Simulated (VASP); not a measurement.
# Pb (Fm-3m) in VASP: single point with PBE+D4

Aim: the single point of Pb with PBE+D4.

Everything below comes from runs of VASP 6.6.1. Logs are shortened: lines on timing, memory, paths and dates and some standing lists are left out, and cuts for length are marked.

## (1) The cell of the first run

The structure is cubic, space group Fm-3m (No. 225). Conventional cell: a = 4.960 Å, b = 4.960 Å, c = 4.960 Å, α = 90.00°, β = 90.00°, γ = 90.00°. Pb (site symmetry m-3m) has 12 Pb at 3.51 Å within 4.6 Å.

## (2) Single point, PBE+D4

INCAR

```
SYSTEM = Pb
PREC = Accurate ; ENCUT = 500
EDIFF = 1E-6 ; ISMEAR = 0
SIGMA = 0.1 ; LREAL = .False.
LASPH = .True. ; NELM = 120
ALGO = Normal ; ISIF = 2
LWAVE = .False. ; LCHARG = .False.
GGA = PE ; IVDW = 13
NBANDS = 13 ; GGA_COMPAT = .False.
```

KPOINTS

```
Automatic mesh
0
Gamma
  14 14 14
  0 0 0
```

POSCAR

```
Pb
1.0
    0.0000000000      2.4800268871      2.4800268871
    2.4800268871      0.0000000000      2.4800268871
    2.4800268871      2.4800268871      0.0000000000
Pb
1
Direct
    0.0000000000      0.0000000000      0.0000000000
```

Potentials or basis: VASP PAW PBE potentials, release 64 (Pb_d).

On the command line:

```bash
cat potpaw_PBE.64/Pb_d/POTCAR > POTCAR
mpirun -np 1 vasp_std > vasp.out
```

OUTCAR:

```text
SYSTEM = Pb
   PREC = Accurate
   ENCUT = 500
   EDIFF = 1E-6
   ISMEAR = 0
   LREAL = .False.
   LASPH = .True.
   NELM = 120
   ISIF = 2
   GGA = PE
   IVDW = 13

 ion  position               nearest neighbor table
   1  0.000  0.000  0.000-

  LATTYP: Found a face centered cubic cell.
 ALAT       =     4.9600537742

  Lattice vectors:

 A1 = (   0.0000000000,   2.4800268871,   2.4800268871)
 A2 = (   2.4800268871,   0.0000000000,   2.4800268871)
 A3 = (   2.4800268871,   2.4800268871,   0.0000000000)

Analysis of symmetry for initial positions (statically):
=====================================================================
 Subroutine PRICEL returns:
 Original cell was already a primitive cell.

 Routine SETGRP: Setting up the symmetry group for a
 face centered cubic supercell.

 Subroutine GETGRP returns: Found 48 space group operations
 (whereof 48 operations were pure point group operations)
 out of a pool of 48 trial point group operations.

The static configuration has the point symmetry O_h .

Analysis of symmetry for dynamics (positions and initial velocities):
=====================================================================
 Subroutine PRICEL returns:
 Original cell was already a primitive cell.

 Routine SETGRP: Setting up the symmetry group for a
 face centered cubic supercell.

 Subroutine GETGRP returns: Found 48 space group operations
 (whereof 48 operations were pure point group operations)
 out of a pool of 48 trial point group operations.

The dynamic configuration has the point symmetry O_h .

 Subroutine INISYM returns: Found 48 space group operations
 (whereof 48 operations are pure point group operations),
 and found     1 'primitive' translations

----------------------------------------------------------------------------------------

                                     Primitive cell

  volume of cell :      30.5070

  direct lattice vectors                    reciprocal lattice vectors
     0.000000000  2.480026887  2.480026887    -0.201610717  0.201610717  0.201610717
     2.480026887  0.000000000  2.480026887     0.201610717 -0.201610717  0.201610717
     2.480026887  2.480026887  0.000000000     0.201610717  0.201610717 -0.201610717

  length of vectors
     3.507287659  3.507287659  3.507287659     0.349200006  0.349200006  0.349200006

  position of ions in fractional coordinates (direct lattice)
     0.000000000  0.000000000  0.000000000

  ion indices of the primitive-cell ions
   primitive index   ion index
                 1           1

----------------------------------------------------------------------------------------

[... 83 lines left out ...]
   EFERMI =   0.00;   METHOD = LEGACY
   ISMEAR =     0;   SIGMA  =   0.10  broadening in eV -4-tet -1-fermi 0-gaus
   EFERMI_NEDOS =   21; number of points for ismear=-14 and -15
   IALGO  =     38    algorithm
   IMIX   =      4    mixing-type and parameters
     AMIX     =   0.40;   BMIX     =  1.00
     AMIX_MAG =   1.60;   BMIX_MAG =  1.00
  volume/ion in A,a.u.               =      30.51       205.87
  Fermi-wavevector in a.u.,A,eV,Ry     =   1.262751  2.386254 21.695042  1.594541
  Thomas-Fermi vector in A             =   2.396143
   LORBIT       =      0    0 simple, 1 ext, 2 COOP (PROOUT), +10 PAW based schemes
   GGA     = PE    functional components
   LHFCALC =     F    Hartree Fock is set to
   AEXX    =    0.0000 exact exchange contribution
   IVDW    =    13    specifies the selected vdW correction
   LEPSILON=     F    determine dielectric tensor
   LRPA    =     F    only Hartree local field effects (RPA)
 non-spin polarized calculation
 Gauss-broadening in eV      SIGMA  =   0.10
  energy-cutoff  :      500.00
  volume of cell :       30.51
 maximum number of plane-waves:       785
 NGX is ok and might be reduce to    28

 number of electron      14.0000000 magnetization

 Free energy of the ion-electron system (eV)
  ---------------------------------------------------
  ext. energy  EPLUGINS =         0.00000000
  ---------------------------------------------------
  free energy    TOTEN  =        -3.55908231 eV

  energy without entropy =       -3.55691295  energy(sigma->0) =       -3.55799763

 E-fermi :   7.2496     XC(G=0): -10.1558

 val. band max:        7.1083181504   @ k =   0.3571   0.1429   0.0714
 cond. band min:       7.2507516427   @ k =   0.3571   0.2143   0.0000
 fundamental gap:      0.1424334924
 Fermi energy:         7.2495607596

 k-point     1 :       0.0000    0.0000    0.0000
  band No.  band energies     occupation
      1      -9.8534      2.00000
      2      -9.8534      2.00000
      3      -9.8534      2.00000
      4      -9.7159      2.00000
      5      -9.7159      2.00000
      6      -4.4990      2.00000
      7      14.5847      0.00000
      8      14.5847      0.00000
      9      14.5847      0.00000
     10      16.9736      0.00000
     11      18.4765      0.00000
     12      19.6541      0.00000
     13      19.6541      0.00000
[... 354 lines left out ...]
  band No.  band energies     occupation
      1      -9.8935      2.00000
      2      -9.7966      2.00000
      3      -9.7689      2.00000
      4      -9.7277      2.00000
      5      -9.6480      2.00000
      6      -3.0761      2.00000
      7       8.4451      0.00000
      8      11.9178      0.00000
      9      12.1568      0.00000
     10      15.6316      0.00000
     11      17.2199      0.00000
     12      20.9075      0.00000
     13      21.6000      0.00000

 [... further k-points ...]

------------------------ aborting loop because EDIFF is reached ----------------------------------------

  DFT-D4 for vdW energy calculation

  Edisp (eV):   -0.42830

  FORCE on cell =-STRESS in cart. coord.  units (eV):
  Direction    XX          YY          ZZ          XY          YZ          ZX
  --------------------------------------------------------------------------------------
  -------------------------------------------------------------------------------------
  Total      -0.01109    -0.01109    -0.01109     0.00000     0.00000     0.00000
  in kB      -0.58245    -0.58245    -0.58245     0.00000     0.00000     0.00000
  external pressure =       -0.58 kB  Pullay stress =        0.00 kB

 VOLUME and BASIS-vectors are now :
 -----------------------------------------------------------------------------
  energy-cutoff  :      500.00
  volume of cell :       30.51
      direct lattice vectors                 reciprocal lattice vectors
     0.000000000  2.480026887  2.480026887    -0.201610717  0.201610717  0.201610717
     2.480026887  0.000000000  2.480026887     0.201610717 -0.201610717  0.201610717
     2.480026887  2.480026887  0.000000000     0.201610717  0.201610717 -0.201610717

 POSITION                                       TOTAL-FORCE (eV/Angst)
 -----------------------------------------------------------------------------------
      0.00000      0.00000      0.00000         0.000000     -0.000000      0.000000
 -----------------------------------------------------------------------------------
    total drift:                               -0.000000     -0.000000     -0.000000

  FREE ENERGIE OF THE ION-ELECTRON SYSTEM (eV)
  ---------------------------------------------------
  free  energy   TOTEN  =        -3.9873796565 eV

  energy  without entropy=       -3.9852102950  energy(sigma->0) =       -3.98629498
```

Run time: 32 s. Hardware: 1 thread of Intel Xeon 8481C, shared host; peak memory 0.18 GiB.

Results:

| Quantity | Value |
| --- | --- |
| Free energy | -3.9874 eV |
| Pressure | -0.1 GPa |
| Band gap on the k mesh | zero (bands 7 and 8 overlap by 8.92 eV) |
| Dispersion energy per atom | -0.428 eV |

Caveat: spin-orbit coupling is left out, which moves the levels of the heavy elements.

The gap in the log of VASP goes by the Fermi energy; the results here count the filled bands.